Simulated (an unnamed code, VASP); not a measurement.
MoSe2: VASP beside the unnamed code

```
Mo Se
1.0
     3.28574    0.00000    0.00000
    -1.64287    2.84553    0.00000
     0.00000    0.00000   30.97772
Mo Se
1 2
Cartesian
  0.0000 1.8970 9.0000
  1.6429 0.9485 10.6645
  1.6429 0.9485 7.3355
```

Change from the starting cell: hydrostatic strain -1.0%.

Alike in both runs: task single point; functional r2SCAN; k mesh 12 × 12 × 1; non-collinear spin, spin-orbit coupling.

|  | VASP | unnamed code |
| --- | --- | --- |
| version | VASP 6.6.1 | unnamed code |
| potentials or method | VASP PAW PBE potentials, release 64 (Mo_sv, Se) | plane waves, PAW |
| plane-wave cutoff (eV) | 440 | 500 |
| occupations | gaussian, width 0.01 eV | fixed |
| valence electrons in the cell | 26 | 46 |

The unnamed code gave:

| Property | Result |
| --- | --- |
| rms of the force components (eV/Å) | 0.003 |

Q: Estimate VASP's values.

A: rms of the force components (eV/Å): 0.022.

VASP's potentials were made for PBE, not for r2SCAN. Atom by atom the forces differ by 0.019 eV/Å (rms over components). VASP's potentials hold 26 valence electrons a cell and the unnamed code's 46, so a difference there can come from the potentials and not from the codes. The unnamed code's warnings: xc potential rough in thin density.

Time and hardware:

|  | VASP | unnamed code |
| --- | --- | --- |
| wall time | not given | 21 s |
| run on | 1 core | 2 threads |
| processor | AMD EPYC 9R45 (Zen 5) | AMD EPYC 7R13 (Zen 3) |
| GPUs | none | 1 NVIDIA H100 GPU |
| launch command | `mpirun -np 1 vasp_ncl > vasp.out` | not recorded |

Each time is that of a single run on a host shared with other jobs, which can slow it. A run may also have computed things that aren't shown. The unnamed code was a development build. These times show the scale of the cost.
